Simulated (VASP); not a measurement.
Here is a VASP 6.6.1 calculation.

INCAR

```
PREC = Accurate ; ENCUT = 600
EDIFF = 1E-6 ; ISMEAR = -1
SIGMA = 0.15 ; LREAL = F
LASPH = T ; NELM = 120
ALGO = Normal ; ISIF = 2
LWAVE = F ; LCHARG = F
NBANDS = 16 ; GGA_COMPAT = F
```

Contents of KPOINTS:

```
regular mesh
0
Gamma
  6 6 6
```

Contents of POSCAR:

```
O
1.0
    4.2116800000      0.0000000000      0.0000000000
    0.0000000000      4.2116800000      0.0000000000
    0.0000000000      0.0000000000      4.2116800000
O
3
Direct
    0.5000000000      0.5000000000      0.0000000000
    0.5000000000      0.0000000000      0.5000000000
    0.0000000000      0.5000000000      0.5000000000
```

Potentials or basis: VASP PAW LDA potentials, release 64 (O).

Run with:

```console
$ cat potpaw_LDA.64/O/POTCAR > POTCAR
$ mpirun -np 1 vasp_std > vasp.out
```

Question: Predict the band gap on the k mesh.

Answer: Zero (bands 9 and 10 overlap by 0.58 eV).

Question: What does it give for the pressure?

Answer: -11.2 GPa.

Caveat: the cell stands under tension.

The LDA single point behind this (3 atoms in its input) needed 17 s of wall time on one MPI rank of Intel Xeon Platinum 8488C (Sapphire Rapids). The host was shared with other jobs.
